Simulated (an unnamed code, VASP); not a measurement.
**One calculation of La, two programs**

Contents of INCAR:

```
PREC     = Accurate       # precision mode
ENCUT    = 600            # plane-wave cutoff, eV
EDIFF    = 1E-6           # SCF threshold, eV
ISMEAR   = -1             # smearing method
SIGMA    = 0.05           # smearing width, eV
LREAL    = False          # projectors in reciprocal space
LASPH    = True           # aspherical terms in the spheres
NELM     = 100            # most SCF steps
ALGO     = Normal         # electronic algorithm
ISIF     = 3              # what is computed and relaxed
LWAVE    = False          # write WAVECAR
LCHARG   = False          # write CHGCAR
GGA      = CA             # functional
IBRION   = 2              # ionic algorithm
NSW      = 45             # ionic steps
EDIFFG   = -0.005         # ionic threshold
```

The input KPOINTS:

```
Automatic mesh
0
Gamma
  13 13 7
```

The input POSCAR:

```
La
1.0
    3.5777324938      0.0000000000      0.0000000000
   -1.7888662469      3.0984072276      0.0000000000
    0.0000000000      0.0000000000      5.9018088352
La
2
Direct
    0.3333333333      0.6666666667      0.2500000000
    0.6666666667      0.3333333333      0.7500000000
```

Input for the unnamed code:

```yaml
crystal:
  lattice:
    - [3.5777324938, 0.0, 0.0]
    - [-1.7888662469, 3.0984072276, 0.0]
    - [0.0, 0.0, 5.9018088352]
  atoms:
    - { symbol: La, position: [0.3333333333, 0.6666666667, 0.25] }
    - { symbol: La, position: [0.6666666667, 0.3333333333, 0.75] }
kpoints:
  mp_grid: { grid: [13, 13, 7] }
scf:
  occupations: { method: fermi_dirac, width: 0.05 }
hamiltonian:
  xc: lda
  pseudopotentials: { kind: all_electron, lapw: { basis_error: 0.0005 } }
output:
  forces: true
  stress: true
  eigenvalues: true
  populations: true
relax:
  f_tol: 0.005
  max_steps: 25
  cell: {}
```

Alike in both runs: task relaxation of cell and atoms; functional LDA; k mesh 13 × 13 × 7; occupations fermi-dirac, width 0.05 eV; no spin polarisation.

|  | VASP | unnamed code |
| --- | --- | --- |
| version | VASP 6.6.1 | unnamed code |
| potentials or method | VASP PAW LDA potentials, release 64 (La), cutoff 600 eV | all-electron LAPW, scalar-relativistic |

The unnamed code gave:

* relaxed volume (Å³/atom): 32.71
* relaxed length of the cell vector where the two differ most in proportion (Å): 3.578

Q: Which values does VASP return?

A: Relaxed volume (Å³/atom): 32.56; relaxed length of the cell vector where the two differ most in proportion (Å): 3.572.

LDA's correlation is that of Perdew and Zunger in VASP and of Perdew and Wang (1992) in the unnamed code. The unnamed code ran all-electron here, and VASP with PAW potentials.

Spin-orbit coupling is off throughout.

Time and hardware:

|  | unnamed code | VASP |
| --- | --- | --- |
| wall time | 38 s | not given |
| run on | 1 thread | 1 core |
| processor | Arm Neoverse V1 | AMD EPYC 9R45 (Zen 5) |
| launch command | `dft run input.yaml --threads 1 --pin off --max-ram 3072MiB --backend cpu --events-out ev --progress --plain --runs-dir out` | `mpirun -np 1 vasp_std > vasp.out` |

Each time is that of a single run on a host shared with other jobs, which can slow it. The unnamed code's time covers its whole relaxation, of 2 steps. The unnamed code was a development build. These times show the scale of the cost.
